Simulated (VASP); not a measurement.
Input of a VASP 6.6.1 run:

File INCAR:

```
SYSTEM = Yb3SnC
  PREC = Accurate
  ENCUT = 800
  EDIFF = 1E-6
  ISMEAR = -1
  SIGMA = 0.01
  LREAL = .False.
  LASPH = .True.
  NELM = 300
  ALGO = All
  ISIF = 2
  LWAVE = .False.
  LCHARG = .True.
  GGA = PE
  IVDW = 13
  LVHAR = .True.
  NBANDS = 53
  GGA_COMPAT = .False.
  LMAXMIX = 6
  ISEARCH = 1
  KPAR = 2
```

Contents of KPOINTS:

```
regular mesh
0
Gamma
  2 2 2
  0 0 0
```

The input POSCAR:

```
Yb3SnC
1.0
    5.9148470000      0.0000000000      0.0000000000
    0.0000000000      5.9148470000      0.0000000000
    0.0000000000      0.0000000000      5.9148470000
Yb Sn C
3 1 1
Direct
    0.0000000000      0.5000000000      0.5000000000
    0.5000000000      0.0000000000      0.5000000000
    0.5000000000      0.5000000000      0.0000000000
    0.5000000000      0.5000000000      0.5000000000
    0.0000000000      0.0000000000      0.0000000000
```

Potentials or basis: VASP PAW PBE potentials, release 64 (Yb, Sn_d, C).

The run is started by

```sh
$ cat potpaw_PBE.64/Yb/POTCAR potpaw_PBE.64/Sn_d/POTCAR potpaw_PBE.64/C/POTCAR > POTCAR
$ mpirun -np 4 vasp_std > vasp.out
```

Question: Estimate the pressure.

Answer: -2.1 GPa.

Question: Predict the band gap on the k mesh.

Answer: Zero (bands 45 and 46 overlap by 0.69 eV).

Question: What does it give for the dispersion energy per atom?

Answer: -0.178 eV.

Caveat: the k points lie up to 0.53 Å⁻¹ apart, too coarse for converged energies and pressures of a metal; spin-orbit coupling is left out, which moves the levels of the heavy elements. Spin polarisation is off, so any magnetic state and its effect on volume and gap are missing.

Time and hardware: the PBE+D4 single point behind this (5 atoms in its input) took 3.4 min of wall time on 4 MPI ranks of AMD EPYC 7R13 (Zen 3). The host was shared, so the time is rough.
